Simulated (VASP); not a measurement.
# SrO (P1) in VASP: notebook

Runs on SrO. Level: PBE. Tasks: single point.

Everything below comes from runs of VASP 6.6.1. Logs are shortened: lines on timing, memory, paths and dates and some standing lists are left out, and cuts for length are marked.

## 1. The cell of the first run

The typed cell holds 2 atoms: a = 3.324 Å, b = 3.324 Å, c = 3.324 Å, α = 60.00°, β = 60.00°, γ = 60.00°.

## 2. Single point, PBE

Contents of INCAR:

```
ALGO = Normal ; EDIFF = 1E-6
ENCUT = 600 ; GGA = PE
GGA_COMPAT = F ; ISIF = 2
ISMEAR = 0 ; LASPH = T
LCHARG = F ; LREAL = F
LWAVE = F ; NBANDS = 15
NELM = 120 ; PREC = Accurate
SIGMA = 0.01
```

Contents of KPOINTS:

```
Automatic mesh
0
Gamma
  1 1 1
  0.5 0.5 0.5
```

Contents of POSCAR:

```
SrO
1.0
    0.0000000000      2.3504189100      2.3504189100
    2.3504189100      0.0000000000      2.3504189100
    2.3504189100      2.3504189100      0.0000000000
Sr O
1 1
Direct
    0.0000000000      0.0000000000      0.0000000000
    0.5365153000      0.4535898400      0.5474618000
```

Potentials or basis: VASP PAW PBE potentials, release 64 (Sr_sv, O).

On the command line:

```bash
> cat potpaw_PBE.64/Sr_sv/POTCAR potpaw_PBE.64/O/POTCAR > POTCAR
> mpirun -np 1 vasp_std > vasp.out
```

OUTCAR:

```text
EDIFF = 1E-6
   ENCUT = 600
   GGA = PE
   ISIF = 2
   ISMEAR = 0
   LASPH = T
   LREAL = F
   NELM = 120
   PREC = Accurate

 ion  position               nearest neighbor table
   1  0.000  0.000  0.000-   2 2.15   2 2.34   2 2.36   2 2.36   2 2.38   2 2.55
   2  0.537  0.454  0.547-   1 2.15   1 2.34   1 2.36   1 2.36   1 2.38   1 2.55

  LATTYP: Found a face centered cubic cell.
 ALAT       =     4.7008378200

  Lattice vectors:

 A1 = (   0.0000000000,   2.3504189100,   2.3504189100)
 A2 = (   2.3504189100,   0.0000000000,   2.3504189100)
 A3 = (   2.3504189100,   2.3504189100,   0.0000000000)

Analysis of symmetry for initial positions (statically):
=====================================================================
 Subroutine PRICEL returns:
 Original cell was already a primitive cell.

 Routine SETGRP: Setting up the symmetry group for a
 face centered cubic supercell.

 Subroutine GETGRP returns: Found  1 space group operations
 (whereof  1 operations were pure point group operations)
 out of a pool of 48 trial point group operations.

The static configuration has the point symmetry C_1 .

Analysis of symmetry for dynamics (positions and initial velocities):
=====================================================================
 Subroutine PRICEL returns:
 Original cell was already a primitive cell.

 Routine SETGRP: Setting up the symmetry group for a
 face centered cubic supercell.

 Subroutine GETGRP returns: Found  1 space group operations
 (whereof  1 operations were pure point group operations)
 out of a pool of 48 trial point group operations.

The dynamic configuration has the point symmetry C_1 .

 Subroutine INISYM returns: Found  1 space group operations
 (whereof  1 operations are pure point group operations),
 and found     1 'primitive' translations

----------------------------------------------------------------------------------------

                                     Primitive cell

  volume of cell :      25.9696

  direct lattice vectors                    reciprocal lattice vectors
     0.000000000  2.350418910  2.350418910    -0.212728037  0.212728037  0.212728037
     2.350418910  0.000000000  2.350418910     0.212728037 -0.212728037  0.212728037
     2.350418910  2.350418910  0.000000000     0.212728037  0.212728037 -0.212728037

  length of vectors
     3.323994300  3.323994300  3.323994300     0.368455768  0.368455768  0.368455768

  position of ions in fractional coordinates (direct lattice)
     0.000000000  0.000000000  0.000000000
     0.536515300  0.453589840  0.547461800

  ion indices of the primitive-cell ions
   primitive index   ion index
                 1           1
                 2           2

----------------------------------------------------------------------------------------

 KPOINTS: Automatic mesh

Automatic generation of k-mesh.
 Grid dimensions read from file:
 generate k-points for:    1    1    1

 Generating k-lattice:

  Cartesian coordinates                     Fractional coordinates (reciprocal lattice)
    -0.212728037  0.212728037  0.212728037     1.000000000  0.000000000  0.000000000
     0.212728037 -0.212728037  0.212728037     0.000000000  1.000000000  0.000000000
     0.212728037  0.212728037 -0.212728037     0.000000000  0.000000000  1.000000000

  Length of vectors
     0.368455768  0.368455768  0.368455768

  Shift w.r.t. Gamma in fractional coordinates (k-lattice)
     0.500000000  0.500000000  0.500000000

 Subroutine IBZKPT returns following result:
 ===========================================

 Found      4 irreducible k-points:

 Following reciprocal coordinates:
            Coordinates               Weight
  0.500000  0.500000  0.500000      1.000000
  0.500000  0.000000  0.000000      1.000000
  0.000000  0.000000  0.500000      1.000000
  0.000000  0.500000  0.000000      1.000000
   k-points           NKPTS =      4   k-points in BZ     NKDIM =      4   number of bands    NBANDS=     15
   number of dos      NEDOS =    301   number of ions     NIONS =      2
   total plane-waves  NPLWV =  21952
   dimension x,y,z NGX =    28 NGY =   28 NGZ =   28
   dimension x,y,z NGXF=    56 NGYF=   56 NGZF=   56
   ions per type =               1   1
   NGX,Y,Z   is equivalent  to a cutoff of  14.00, 14.00, 14.00 a.u.
   NGXF,Y,Z  is equivalent  to a cutoff of  28.01, 28.01, 28.01 a.u.
 SYSTEM =  unknown system
   PREC   = accura    normal or accurate (medium, high low for compatibility)
   ISTART =      0    job   : 0-new  1-cont  2-samecut
   ICHARG =      2    charge: 1-file 2-atom 10-const
   ISPIN  =      1    spin polarized calculation?
   LNONCOLLINEAR =      F non collinear calculations
   LSORBIT =      F    spin-orbit coupling
   LASPH  =      T    aspherical Exc in radial PAW
   ENCUT  =  600.0 eV  44.10 Ry    6.64 a.u.   6.64  6.64  6.64*2*pi/ulx,y,z
   NELM   =    120;   NELMIN=  2; NELMDL= -5     # of ELM steps
   EDIFF  = 0.1E-05   stopping-criterion for ELM
   LREAL  =      F    real-space projection
   EDIFFG = 0.1E-04   stopping-criterion for IOM
   NSW    =      0    number of steps for IOM
   IBRION =     -1    ionic relax: 0-MD 1-quasi-New 2-CG
   NFREE  =      0    steps in history (QN), initial steepest desc. (CG)
   ISIF   =      2    stress and relaxation
   ISYM   =      2    0-nonsym 1-usesym 2-fastsym
   POTIM  = 0.5000    time-step for ionic-motion
   TEBEG  =    0.0;   TEEND  =   0.0 temperature during run
   PSTRESS=    0.0 pullay stress
   NELECT =      16.0000    total number of electrons
   NUPDOWN=      -1.0000    fix difference up-down
   EMIN   =  10.00;   EMAX   =-10.00  energy-range for DOS
   EFERMI =   0.00;   METHOD = LEGACY
   ISMEAR =     0;   SIGMA  =   0.01  broadening in eV -4-tet -1-fermi 0-gaus
   EFERMI_NEDOS =   21; number of points for ismear=-14 and -15
   IALGO  =     38    algorithm
   IMIX   =      4    mixing-type and parameters
     AMIX     =   0.40;   BMIX     =  1.00
     AMIX_MAG =   1.60;   BMIX_MAG =  1.00
  volume/ion in A,a.u.               =      12.98        87.63
  Fermi-wavevector in a.u.,A,eV,Ry     =   1.393027  2.632439 26.402437  1.940524
  Thomas-Fermi vector in A             =   2.516713
   LORBIT       =      0    0 simple, 1 ext, 2 COOP (PROOUT), +10 PAW based schemes
   GGA     = PE    functional components
   LHFCALC =     F    Hartree Fock is set to
   AEXX    =    0.0000 exact exchange contribution
   IVDW    =     0    specifies the selected vdW correction
   LEPSILON=     F    determine dielectric tensor
   LRPA    =     F    only Hartree local field effects (RPA)
 non-spin polarized calculation
 Gauss-broadening in eV      SIGMA  =   0.01
  energy-cutoff  :      600.00
  volume of cell :       25.97
 maximum number of plane-waves:       862
 NGX is ok and might be reduce to    28
   NGX = 13   NGY = 13   NGZ = 13

 number of electron      16.0000000 magnetization

 Free energy of the ion-electron system (eV)
  ---------------------------------------------------
  ext. energy  EPLUGINS =         0.00000000
  ---------------------------------------------------
  free energy    TOTEN  =       -15.05147451 eV

  energy without entropy =      -15.05147451  energy(sigma->0) =      -15.05147451

 E-fermi :   0.7553     XC(G=0): -11.4737

 val. band max:        0.6908242241   @ k =   0.5000   0.0000   0.0000
 cond. band min:      10.4038862575   @ k =   0.5000   0.0000   0.0000
 fundamental gap:      9.7130620334
 Fermi energy:         0.7552885263

 k-point     1 :       0.5000    0.5000    0.5000
  band No.  band energies     occupation
      1     -28.1598      2.00000
      2     -15.3020      2.00000
      3      -9.9355      2.00000
      4      -9.8514      2.00000
      5      -8.6146      2.00000
      6      -0.1688      2.00000
      7       0.5655      2.00000
      8       0.6876      2.00000
      9      10.4048      0.00000
     10      12.9427      0.00000
     11      13.4624      0.00000
     12      14.2255      0.00000
     13      17.1700      0.00000
     14      17.8712      0.00000
     15      21.4749      0.00000

 k-point     2 :       0.5000    0.0000    0.0000
  band No.  band energies     occupation
      1     -28.1595      2.00000
      2     -15.3046      2.00000
      3      -9.9353      2.00000
      4      -9.8519      2.00000
      5      -8.6117      2.00000
      6      -0.1689      2.00000
      7       0.5674      2.00000
      8       0.6908      2.00000
      9      10.4039      0.00000
     10      12.9324      0.00000
     11      13.4582      0.00000
     12      14.2270      0.00000
     13      17.1697      0.00000
     14      17.8666      0.00000
     15      21.4818      0.00000

 k-point     3 :       0.0000    0.0000    0.5000
  band No.  band energies     occupation
      1     -28.1625      2.00000
      2     -15.2739      2.00000
      3      -9.9366      2.00000
      4      -9.8470      2.00000
      5      -8.6466      2.00000
      6      -0.1678      2.00000
      7       0.5431      2.00000
      8       0.6555      2.00000
      9      10.4172      0.00000
     10      13.0512      0.00000
     11      13.5138      0.00000
     12      14.2070      0.00000
     13      17.1746      0.00000
     14      17.9148      0.00000
     15      21.4079      0.00000

 k-point     4 :       0.0000    0.5000    0.0000
  band No.  band energies     occupation
      1     -28.1622      2.00000
      2     -15.2772      2.00000
      3      -9.9366      2.00000
      4      -9.8474      2.00000
      5      -8.6429      2.00000
      6      -0.1679      2.00000
      7       0.5459      2.00000
      8       0.6591      2.00000
      9      10.4156      0.00000
     10      13.0389      0.00000
     11      13.5071      0.00000
     12      14.2096      0.00000
     13      17.1739      0.00000
     14      17.9103      0.00000
     15      21.4153      0.00000

------------------------ aborting loop because EDIFF is reached ----------------------------------------

  FORCE on cell =-STRESS in cart. coord.  units (eV):
  Direction    XX          YY          ZZ          XY          YZ          ZX
  --------------------------------------------------------------------------------------
  -------------------------------------------------------------------------------------
  Total        1.4101637      2.2188014      1.4212057     -0.0061214      0.0575899      0.0007169
  in kB       86.9990052    136.8873152     87.6802345     -0.3776547      3.5529645      0.0442260
  external PRESSURE =     103.8555183 kB  Pullay stress =       0.0000000 kB

 VOLUME and BASIS-vectors are now :
 -----------------------------------------------------------------------------
  energy-cutoff  :      600.00
  volume of cell :       25.97
      direct lattice vectors                 reciprocal lattice vectors
     0.000000000  2.350418910  2.350418910    -0.212728037  0.212728037  0.212728037
     2.350418910  0.000000000  2.350418910     0.212728037 -0.212728037  0.212728037
     2.350418910  2.350418910  0.000000000     0.212728037  0.212728037 -0.212728037

 POSITION                                       TOTAL-FORCE (eV/Angst)
 -----------------------------------------------------------------------------------
      0.00000      0.00000      0.00000         0.051483      4.302339     -0.484755
      2.35289      2.54780      2.32716        -0.051483     -4.302339      0.484755
 -----------------------------------------------------------------------------------
    total drift:                               -0.000002      0.000094      0.000100

  FREE ENERGIE OF THE ION-ELECTRON SYSTEM (eV)
  ---------------------------------------------------
  free  energy   TOTEN  =       -15.0514745089 eV

  energy  without entropy=      -15.0514745089  energy(sigma->0) =      -15.05147451
```

Run time: 5.2 s. Hardware: 1 thread of Intel Xeon 6975P-C (Granite Rapids), shared host; peak memory 0.15 GiB.

What came out:

```yaml
Free_energy: -15.0515 eV
Pressure: 10.4 GPa
Largest_force: 4.330 eV/Å
Band_gap_on_the_k_mesh: 9.71 eV
```

Forces in eV/Å, atoms in the order of the input:
```
Sr   0.051  4.302 -0.485
O   -0.051 -4.302  0.485
```

Caveat: the k points lie up to 2.32 Å⁻¹ apart, too coarse for converged energies, forces and pressures; an empty level that is flat over the whole mesh marks a ghost state of the potentials, not a band; a shifted mesh leaves out Γ, where band edges can lie; forces of over 1 eV/Å act on the atoms, so gaps and moduli don't describe the material at rest. A k mesh can miss the band edges.

## 3. Single point, PBE

This run uses another cell than the first one, of 13.81 Å³/atom.

Contents of INCAR:

```
SYSTEM = SrO
PREC = Accurate
ENCUT = 600
EDIFF = 1E-6
ISMEAR = 0
SIGMA = 0.01
LREAL = .False.
LASPH = .True.
NELM = 120
ALGO = Normal
ISIF = 2
LWAVE = .False.
LCHARG = .False.
GGA = PE
NBANDS = 15
GGA_COMPAT = .False.
```

Contents of KPOINTS:

```
regular mesh
0
Gamma
  2 2 2
  0 0 0
```

Contents of POSCAR:

```
SrO
1.0
    0.0000000000      2.3994000000      2.3994000000
    2.3994000000      0.0000000000      2.3994000000
    2.3994000000      2.3994000000      0.0000000000
Sr O
1 1
Direct
    0.0000000000      0.0000000000      0.0000000000
    0.5365153000      0.4535898400      0.5474618000
```

Potentials or basis: VASP PAW PBE potentials, release 64 (Sr_sv, O).

On the command line:

```bash
> cat potpaw_PBE.64/Sr_sv/POTCAR potpaw_PBE.64/O/POTCAR > POTCAR
> mpirun -np 1 vasp_std > vasp.out
```

It took 7.5 s on 1 thread of Intel Xeon 6975P-C (Granite Rapids), shared host; peak memory 0.15 GiB.

Results (log left out):

```yaml
Free_energy: -11.1555 eV
Pressure: 36.0 GPa
Largest_force: 0.426 eV/Å
Band_gap_on_the_k_mesh: 2.73 eV
```

Forces on the atoms (eV/Å):
```
Sr  -0.004  0.425  0.036
O    0.004 -0.425 -0.036
```

Stress tensor (GPa, compression positive):
```
31.13 -0.01  0.00
-0.01 45.54  0.06
 0.00  0.06 31.35
```

Levels at points of the mesh, in eV from the valence-band top:
| k point | band 6 | band 7 | band 8 | band 9 | band 10 | band 11 |
| --- | --- | --- | --- | --- | --- | --- |
| (0.00, 0.00, 0.00) | -0.41 | -0.41 | -0.30 | 5.32 | 6.30 | 6.54 |
| (0.50, 0.00, 0.00) | -2.81 | -1.85 | -1.76 | 7.12 | 9.21 | 9.78 |
| (0.00, 0.50, 0.00) | -2.82 | -1.87 | -1.78 | 7.13 | 9.32 | 9.82 |
| (0.00, 0.00, 0.50) | -2.82 | -1.87 | -1.78 | 7.13 | 9.33 | 9.83 |
| (0.50, 0.50, 0.50) | -2.82 | -1.85 | -1.76 | 7.12 | 9.22 | 9.78 |
| (0.50, 0.50, 0.00) | -0.59 | -0.18 | -0.05 | 3.27 | 9.04 | 11.36 |
| (0.00, 0.50, 0.50) | -0.59 | -0.18 | -0.06 | 3.28 | 9.04 | 11.36 |
| (0.50, 0.00, 0.50) | -0.13 | -0.12 | 0.00 | 2.73 | 8.91 | 11.28 |

Caveat: the k points lie up to 1.13 Å⁻¹ apart, too coarse for converged energies, forces and pressures. A k mesh can miss the band edges.
